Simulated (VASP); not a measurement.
# Cu (Fm-3m) in VASP: notebook

Cu is run at these levels: PBE; tasks: single point.

All numbers are computed with VASP 6.6.1; they aren't measurements. Logs are shortened: lines on timing, memory, paths and dates and some standing lists are left out, and cuts for length are marked.

**1. The cell of the first run**

It takes space group Fm-3m (No. 225, cubic). The conventional cell has a = 3.608 Å, b = 3.608 Å, c = 3.608 Å, α = 90.00°, β = 90.00°, γ = 90.00°. Cu (site symmetry m-3m) has 12 Cu at 2.55 Å within 3.4 Å.

**2. Single point, PBE**

File INCAR:

```
PREC = Accurate ; ENCUT = 600
EDIFF = 1E-6 ; ISMEAR = -1
SIGMA = 0.01 ; LREAL = False
LASPH = True ; NELM = 120
ALGO = Normal ; ISIF = 2
LWAVE = False ; LCHARG = False
GGA = PE ; NBANDS = 12
GGA_COMPAT = False
```

File KPOINTS:

```
regular mesh
0
Gamma
  13 13 13
```

File POSCAR:

```
Cu
1.0
    0.0000000000      1.8038500000      1.8038500000
    1.8038500000      0.0000000000      1.8038500000
    1.8038500000      1.8038500000      0.0000000000
Cu
1
Direct
    0.0000000000      0.0000000000      0.0000000000
```

Potentials or basis: VASP PAW PBE potentials, release 64 (Cu).

Command:

```console
> cat potpaw_PBE.64/Cu/POTCAR > POTCAR
> mpirun -np 1 vasp_std > vasp.out
```

OUTCAR:

```text
PREC = Accurate
   ENCUT = 600
   EDIFF = 1E-6
   ISMEAR = -1
   LREAL = False
   LASPH = True
   NELM = 120
   ISIF = 2
   GGA = PE

 ion  position               nearest neighbor table
   1  0.000  0.000  0.000-

  LATTYP: Found a face centered cubic cell.
 ALAT       =     3.6077000000

  Lattice vectors:

 A1 = (   0.0000000000,   1.8038500000,   1.8038500000)
 A2 = (   1.8038500000,   0.0000000000,   1.8038500000)
 A3 = (   1.8038500000,   1.8038500000,   0.0000000000)

Analysis of symmetry for initial positions (statically):
=====================================================================
 Subroutine PRICEL returns:
 Original cell was already a primitive cell.

 Routine SETGRP: Setting up the symmetry group for a
 face centered cubic supercell.

 Subroutine GETGRP returns: Found 48 space group operations
 (whereof 48 operations were pure point group operations)
 out of a pool of 48 trial point group operations.

The static configuration has the point symmetry O_h .

Analysis of symmetry for dynamics (positions and initial velocities):
=====================================================================
 Subroutine PRICEL returns:
 Original cell was already a primitive cell.

 Routine SETGRP: Setting up the symmetry group for a
 face centered cubic supercell.

 Subroutine GETGRP returns: Found 48 space group operations
 (whereof 48 operations were pure point group operations)
 out of a pool of 48 trial point group operations.

The dynamic configuration has the point symmetry O_h .

 Subroutine INISYM returns: Found 48 space group operations
 (whereof 48 operations are pure point group operations),
 and found     1 'primitive' translations

----------------------------------------------------------------------------------------

                                     Primitive cell

  volume of cell :      11.7390

  direct lattice vectors                    reciprocal lattice vectors
     0.000000000  1.803850000  1.803850000    -0.277184910  0.277184910  0.277184910
     1.803850000  0.000000000  1.803850000     0.277184910 -0.277184910  0.277184910
     1.803850000  1.803850000  0.000000000     0.277184910  0.277184910 -0.277184910

  length of vectors
     2.551029134  2.551029134  2.551029134     0.480098347  0.480098347  0.480098347

  position of ions in fractional coordinates (direct lattice)
     0.000000000  0.000000000  0.000000000

  ion indices of the primitive-cell ions
   primitive index   ion index
                 1           1

----------------------------------------------------------------------------------------

 KPOINTS: regular mesh

Automatic generation of k-mesh.
 Grid dimensions read from file:
 generate k-points for:   13   13   13

 Generating k-lattice:

  Cartesian coordinates                     Fractional coordinates (reciprocal lattice)
    -0.021321916  0.021321916  0.021321916     0.076923077  0.000000000  0.000000000
     0.021321916 -0.021321916  0.021321916     0.000000000  0.076923077  0.000000000
     0.021321916  0.021321916 -0.021321916     0.000000000  0.000000000  0.076923077

  Length of vectors
     0.036930642  0.036930642  0.036930642

  Shift w.r.t. Gamma in fractional coordinates (k-lattice)
     0.000000000  0.000000000  0.000000000

 Subroutine IBZKPT returns following result:
 ===========================================

 Found     84 irreducible k-points:

 Following reciprocal coordinates:
            Coordinates               Weight
  0.000000  0.000000  0.000000      1.000000
  0.076923  0.000000  0.000000      8.000000
  0.153846  0.000000  0.000000      8.000000
  0.230769  0.000000  0.000000      8.000000
  0.307692  0.000000  0.000000      8.000000
  0.384615  0.000000  0.000000      8.000000
[... 16 lines left out ...]
  0.384615  0.153846  0.000000     24.000000
  0.461538  0.153846  0.000000     24.000000
 [... further k-points ...]
   k-points           NKPTS =     84   k-points in BZ     NKDIM =     84   number of bands    NBANDS=     12
   number of dos      NEDOS =    301   number of ions     NIONS =      1
   total plane-waves  NPLWV =   8000
   dimension x,y,z NGX =    20 NGY =   20 NGZ =   20
   dimension x,y,z NGXF=    40 NGYF=   40 NGZF=   40
   ions per type =               1
   NGX,Y,Z   is equivalent  to a cutoff of  13.03, 13.03, 13.03 a.u.
   NGXF,Y,Z  is equivalent  to a cutoff of  26.07, 26.07, 26.07 a.u.
 SYSTEM =  unknown system
   PREC   = accura    normal or accurate (medium, high low for compatibility)
   ISTART =      0    job   : 0-new  1-cont  2-samecut
   ICHARG =      2    charge: 1-file 2-atom 10-const
   ISPIN  =      1    spin polarized calculation?
   LNONCOLLINEAR =      F non collinear calculations
   LSORBIT =      F    spin-orbit coupling
   LASPH  =      T    aspherical Exc in radial PAW
   ENCUT  =  600.0 eV  44.10 Ry    6.64 a.u.   5.10  5.10  5.10*2*pi/ulx,y,z
   NELM   =    120;   NELMIN=  2; NELMDL= -5     # of ELM steps
   EDIFF  = 0.1E-05   stopping-criterion for ELM
   LREAL  =      F    real-space projection
   EDIFFG = 0.1E-04   stopping-criterion for IOM
   NSW    =      0    number of steps for IOM
   IBRION =     -1    ionic relax: 0-MD 1-quasi-New 2-CG
   NFREE  =      0    steps in history (QN), initial steepest desc. (CG)
   ISIF   =      2    stress and relaxation
   ISYM   =      2    0-nonsym 1-usesym 2-fastsym
   POTIM  = 0.5000    time-step for ionic-motion
   TEBEG  =    0.0;   TEEND  =   0.0 temperature during run
   PSTRESS=    0.0 pullay stress
   NELECT =      11.0000    total number of electrons
   NUPDOWN=      -1.0000    fix difference up-down
   EMIN   =  10.00;   EMAX   =-10.00  energy-range for DOS
   EFERMI =   0.00;   METHOD = LEGACY
   ISMEAR =    -1;   SIGMA  =   0.01  broadening in eV -4-tet -1-fermi 0-gaus
   EFERMI_NEDOS =   21; number of points for ismear=-14 and -15
   IALGO  =     38    algorithm
   IMIX   =      4    mixing-type and parameters
     AMIX     =   0.40;   BMIX     =  1.00
     AMIX_MAG =   1.60;   BMIX_MAG =  1.00
  volume/ion in A,a.u.               =      11.74        79.22
  Fermi-wavevector in a.u.,A,eV,Ry     =   1.601998  3.027337 34.917960  2.566398
  Thomas-Fermi vector in A             =   2.698888
   LORBIT       =      0    0 simple, 1 ext, 2 COOP (PROOUT), +10 PAW based schemes
   GGA     = PE    functional components
   LHFCALC =     F    Hartree Fock is set to
   AEXX    =    0.0000 exact exchange contribution
   IVDW    =     0    specifies the selected vdW correction
   LEPSILON=     F    determine dielectric tensor
   LRPA    =     F    only Hartree local field effects (RPA)
 non-spin polarized calculation
  energy-cutoff  :      600.00
  volume of cell :       11.74
 maximum number of plane-waves:       399
   NGX = 11   NGY = 11   NGZ = 11

 number of electron      11.0000003 magnetization

 Free energy of the ion-electron system (eV)
  ---------------------------------------------------
  ext. energy  EPLUGINS =         0.00000000
  ---------------------------------------------------
  free energy    TOTEN  =        -3.72575488 eV

  energy without entropy =       -3.72554125  energy(sigma->0) =       -3.72564807

 E-fermi :   7.8685     XC(G=0): -12.7617

 val. band max:        7.8547630647   @ k =   0.4615   0.3077   0.0000
 cond. band min:       7.8836403446   @ k =  -0.3846   0.1538   0.0000
 fundamental gap:      0.0288772798
 Fermi energy:         7.8685188074

 k-point     1 :       0.0000    0.0000    0.0000
  band No.  band energies     occupation
      1      -1.7368      2.00000
      2       4.6092      2.00000
      3       4.6092      2.00000
      4       4.6092      2.00000
      5       5.4384      2.00000
      6       5.4384      2.00000
      7      30.3035      0.00000
      8      32.9947      0.00000
      9      32.9947      0.00000
     10      32.9947      0.00000
     11      35.4901      0.00000
     12      35.4901      0.00000

 k-point     2 :       0.0769    0.0000    0.0000
  band No.  band energies     occupation
      1      -1.5207      2.00000
      2       4.5639      2.00000
      3       4.6494      2.00000
      4       4.6494      2.00000
      5       5.4231      2.00000
      6       5.4231      2.00000
      7      28.8837      0.00000
      8      31.2621      0.00000
      9      32.3779      0.00000
     10      32.3779      0.00000
     11      36.4063      0.00000
     12      36.4063      0.00000

 k-point     3 :       0.1538    0.0000    0.0000
  band No.  band energies     occupation
      1      -0.8871      2.00000
      2       4.4531      2.00000
      3       4.7361      2.00000
      4       4.7361      2.00000
      5       5.4087      2.00000
      6       5.4087      2.00000
      7      25.0342      0.00000
      8      30.8114      0.00000
      9      31.4578      0.00000
     10      31.4578      0.00000
     11      37.3362      0.00000
     12      37.8257      0.00000
[... 286 lines left out ...]
 k-point    23 :       0.3846    0.1538    0.0000
  band No.  band energies     occupation
      1       2.1897      2.00000
      2       4.0843      2.00000
      3       4.5577      2.00000
      4       4.9625      2.00000
      5       5.9352      2.00000
      6       6.2286      2.00000
      7      16.8761      0.00000
      8      25.7442      0.00000
      9      25.9761      0.00000
     10      28.3123      0.00000
     11      37.2213      0.00000
     12      38.6669      0.00000

 k-point    24 :       0.4615    0.1538    0.0000
  band No.  band energies     occupation
      1       2.8042      2.00000
      2       4.2497      2.00000
      3       4.6199      2.00000
      4       4.8866      2.00000
      5       6.0283      2.00000
      6       7.3243      2.00000
      7      13.7690      0.00000
      8      24.5838      0.00000
      9      25.9288      0.00000
     10      28.1427      0.00000
     11      37.9108      0.00000
     12      38.0085      0.00000

 [... further k-points ...]

------------------------ aborting loop because EDIFF is reached ----------------------------------------

  FORCE on cell =-STRESS in cart. coord.  units (eV):
  Direction    XX          YY          ZZ          XY          YZ          ZX
  --------------------------------------------------------------------------------------
  -------------------------------------------------------------------------------------
  Total        0.2338971      0.2338971      0.2338971      0.0000000      0.0000000     -0.0000000
  in kB       31.9230316     31.9230316     31.9230316      0.0000000      0.0000000     -0.0000000
  external PRESSURE =      31.9230316 kB  Pullay stress =       0.0000000 kB

 VOLUME and BASIS-vectors are now :
 -----------------------------------------------------------------------------
  energy-cutoff  :      600.00
  volume of cell :       11.74
      direct lattice vectors                 reciprocal lattice vectors
     0.000000000  1.803850000  1.803850000    -0.277184910  0.277184910  0.277184910
     1.803850000  0.000000000  1.803850000     0.277184910 -0.277184910  0.277184910
     1.803850000  1.803850000  0.000000000     0.277184910  0.277184910 -0.277184910

 POSITION                                       TOTAL-FORCE (eV/Angst)
 -----------------------------------------------------------------------------------
      0.00000      0.00000      0.00000         0.000000      0.000000      0.000000
 -----------------------------------------------------------------------------------
    total drift:                                0.000000      0.000000      0.000000

  FREE ENERGIE OF THE ION-ELECTRON SYSTEM (eV)
  ---------------------------------------------------
  free  energy   TOTEN  =        -3.7257548847 eV

  energy  without entropy=       -3.7255412528  energy(sigma->0) =       -3.72564807
```

Run time: 6.9 s. Hardware: 1 thread of Intel Xeon 8481C, shared host; peak memory 0.13 GiB.

What came out:

```yaml
Free_energy: -3.7258 eV
Pressure: 3.2 GPa
Band_gap_on_the_k_mesh: zero (an odd number of electrons rules out a gap without spin polarisation)
```

Caveat: the cell stands under pressure.

**3. Single point, PBE**

File INCAR:

```
SYSTEM = Cu
ALGO = Normal
EDIFF = 1E-6
ENCUT = 600
GGA = PE
GGA_COMPAT = .FALSE.
ISIF = 2
ISMEAR = -1
LASPH = .TRUE.
LCHARG = .TRUE.
LELF = .TRUE.
LREAL = .FALSE.
LVHAR = .TRUE.
LWAVE = .FALSE.
NBANDS = 12
NELM = 120
PREC = Accurate
SIGMA = 0.05
```

File KPOINTS:

```
k-points
0
G
  13 13 13
  0 0 0
```

POSCAR is that of step 2.

Potentials or basis: VASP PAW PBE potentials, release 64 (Cu).

Command:

```console
> cat potpaw_PBE.64/Cu/POTCAR > POTCAR
> mpirun -np 1 vasp_std > vasp.out
```

Run time: 26 s. Hardware: 1 thread of Intel Xeon 8481C, shared host; peak memory 0.13 GiB.

The run converged. Its results:

* Free energy: -3.7273 eV
* Pressure: 3.2 GPa
* Band gap on the k mesh: zero (an odd number of electrons rules out a gap without spin polarisation)

Levels at points of the mesh, in eV from the Fermi level:
| k point | band 2 | band 3 | band 4 | band 5 | band 6 | band 7 | band 8 | band 9 | band 10 | band 11 |
| --- | --- | --- | --- | --- | --- | --- | --- | --- | --- | --- |
| (0.00, 0.00, 0.00) | -3.23 | -3.23 | -3.23 | -2.40 | -2.40 | 22.46 | 25.16 | 25.16 | 25.16 | 27.65 |

Caveat: the cell stands under pressure.

The gap in the log of VASP goes by the Fermi energy; the results here count the filled bands.